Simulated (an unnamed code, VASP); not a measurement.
# One calculation of BaC3, two programs

```
Ba C
1.0
     5.53869    0.00000    0.00000
    -2.76934    4.79664    0.00000
     0.00000    0.00000    6.33563
Ba C
2 6
Cartesian
  0.0000 3.1978 1.5839
  2.7693 1.5989 4.7517
  2.7693 3.9780 1.5839
  -2.0604 4.3873 4.7517
  0.7090 0.4093 1.5839
  0.0000 0.8187 4.7517
  4.8297 0.4093 1.5839
  2.0604 4.3873 4.7517
```

Alike in both runs: functional PBE; k mesh 6 × 6 × 6; occupations gaussian, width 0.02 eV; no spin polarisation.

The unnamed code relaxed the structure, and its values are those at the end. VASP's run is a single point on that final structure, the one shown.

```csv
,VASP,unnamed code
version,VASP 6.6.1,unnamed code
potentials or method,"VASP PAW PBE potentials, release 64 (Ba_sv, C)","scalar-relativistic, plane waves, PAW"
plane-wave cutoff (eV),520,420
valence electrons in the cell,44,44
```

```tsv
	VASP	unnamed code	unnamed code less VASP
gap on the k mesh at the Fermi level (eV)	1.20	1.25	+0.048
least direct gap on the mesh (eV)	1.41	1.48	+0.069
pressure (GPa)	0.9	0.0	-0.92
rms of the force components (eV/Å)	0.074	0.000	-0.0739
```

Spin-orbit coupling is off throughout.

Time and hardware:

- unnamed code: 49 s of wall time on 1 thread of an Arm Neoverse V1, started by `dft run input.yaml --threads 1 --pin off --max-ram 2560MiB --backend cpu --events-out ev --progress --plain --runs-dir out`.

Each time is that of a single run on a host shared with other jobs, which can slow it. The unnamed code's time covers its whole relaxation, of 6 steps. The unnamed code was a development build. These times show the scale of the cost.
